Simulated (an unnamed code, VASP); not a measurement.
NbC2: VASP beside the unnamed code

```
CELL_PARAMETERS angstrom
3.18079 0.00000 0.00000
-1.59040 2.75465 0.00000
0.00000 0.00000 3.10505
ATOMIC_POSITIONS crystal
Nb 0.00000 0.00000 0.00000
C 0.33333 0.66667 0.50000
C 0.66667 0.33333 0.50000
```

Alike in both runs: functional PBE; k mesh 15 × 15 × 14; occupations gaussian, width 0.1 eV; no spin polarisation.

The unnamed code relaxed the structure, and its values are those at the end. VASP's run is a single point on that final structure, the one shown.

|  | VASP | unnamed code |
| --- | --- | --- |
| version | VASP 6.6.1 | unnamed code |
| potentials or method | VASP PAW PBE potentials, release 64 (Nb_sv, C), cutoff 520 eV | scalar-relativistic, plane waves, PAW |
| valence electrons in the cell | 21 | 21 |

VASP gave:

- gap on the k mesh at the Fermi level (eV): none
- pressure (GPa): -0.3

Which values does the unnamed code return?

gap on the k mesh at the Fermi level (eV): none; pressure (GPa): 0.0.

A gap of «none» marks a metal or a gap that the smearing closes.
